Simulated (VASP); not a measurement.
**Si17N24 (a cell with a defect): single point with PBE**

The system is Si17N24 (a cell with a defect).

```xyz
41
Lattice="7.6634 0.0000 0.0000 -3.8317 6.6367 0.0000 0.0000 0.0000 8.7784" Properties=species:S:1:pos:R:3 pbc="T T T"
Si   -1.4121    5.5104    2.2479
Si    2.1901    1.5228    0.7799
Si    4.0426    3.9144    0.7387
Si   -0.1726    2.6737    2.1762
Si    1.5812    5.0470    2.1984
Si    5.1935    1.1473    0.7429
Si   -1.4060    5.5122    5.0731
Si    4.0496    3.9283    3.6661
Si   -0.1604    2.6695    5.1334
Si    1.5830    5.0471    5.1237
Si    5.2240    1.1346    3.6632
Si   -1.3855    5.4741    8.0498
Si    2.1985    1.5249    6.5429
Si    4.0459    3.9176    6.5860
Si   -0.2062    2.6515    8.0472
Si    1.5946    5.0817    8.0497
Si    5.1985    1.1491    6.5769
N    -0.0293    4.4227    2.1707
N     3.8160    2.1918    0.7111
N     4.8222    4.4805    2.1667
N    -1.4069    6.4183    0.7288
N     2.4531    4.6504    0.7192
N     1.3566    2.1034    2.0612
N    -1.0912    2.2087    0.7140
N     5.2805    0.1628    2.1839
N    -0.0243    4.4191    5.1481
N     4.0368    2.2723    3.6767
N     4.8231    4.4908    5.1596
N    -1.4180    6.3740    3.6596
N     2.4533    4.6634    3.6612
N     1.3702    2.0899    5.2500
N    -0.9659    2.1323    3.6547
N     5.2829    0.1612    5.1380
N    -0.0028    4.3977    8.0508
N     3.8226    2.1950    6.6179
N     4.8501    4.4420    8.0520
N    -1.3975    6.4189    6.5940
N     2.4531    4.6463    6.6038
N     1.3760    1.9301    8.0476
N    -1.0810    2.2052    6.5960
N     5.2444    0.1803    8.0487
```

| Item | Value |
| --- | --- |
| Program | VASP 6.6.1 |
| Task | single point |
| Functional | PBE |
| Potentials or basis | VASP PAW PBE potentials, release 64 (Si, N) |
| Cutoff | 520 eV |
| k mesh | 1 × 1 × 1, shifted |
| Occupations | fermi-dirac, width 0.01 eV |
| Spin | collinear spin |
| Fixed moment | 1 μB |

```json
{"Largest force": "0.180 eV/Å", "Net moment": "1.00 μB per cell", "Site moments": "Si -0.00, +0.00 (each value once); N +0.01, +0.00, +0.10, -0.00, +0.26, +0.08 (each value once) μB", "Valence electrons inside the program's atomic spheres": "Si 1.68, 1.70, 1.66, 1.69, 1.65, 1.67 (each value once); N 3.96, 3.94, 3.95, 3.91, 3.88 (each value once)"}
```

Forces on the atoms (eV/Å):
```
Si   0.004 -0.023  0.068
Si  -0.066  0.117  0.027
Si  -0.002 -0.031 -0.028
Si   0.002  0.071  0.006
Si  -0.016 -0.107 -0.015
Si   0.093  0.105 -0.022
Si  -0.016 -0.019 -0.062
Si   0.009  0.118 -0.046
Si   0.044 -0.009 -0.003
Si   0.020 -0.113  0.026
Si   0.164 -0.054 -0.048
Si  -0.083 -0.077  0.019
Si  -0.101  0.065 -0.067
Si  -0.010 -0.038  0.031
Si  -0.002  0.027 -0.022
Si   0.031 -0.087  0.012
Si   0.107  0.098  0.023
N   -0.056 -0.028 -0.031
N    0.059  0.017  0.025
N    0.031  0.034  0.146
N    0.028 -0.099 -0.033
N   -0.008  0.005 -0.012
N    0.127 -0.058 -0.113
N   -0.094 -0.106  0.046
N   -0.029  0.106  0.022
N   -0.083 -0.018  0.026
N   -0.070  0.034 -0.034
N    0.023 -0.002 -0.137
N    0.055  0.008  0.022
N    0.008 -0.002 -0.004
N   -0.039  0.047  0.116
N   -0.126 -0.080  0.076
N   -0.025  0.106 -0.001
N   -0.018 -0.009 -0.011
N    0.060  0.012 -0.022
N    0.076  0.097 -0.003
N    0.022 -0.097  0.019
N   -0.014  0.027 -0.009
N    0.057 -0.006  0.017
N   -0.127 -0.102 -0.009
N   -0.037  0.066  0.006
```

Wall time 50 min on 1 thread of Oxide Virtual Turin-like Processor (shared host), peak memory 0.94 GiB.

Caveat: the k points lie up to 0.47 Å⁻¹ apart; the cell carries a net charge on a neutralising background, which shifts energy and pressure; the total moment is fixed, so each spin has its own Fermi level and the state may be an excited one.
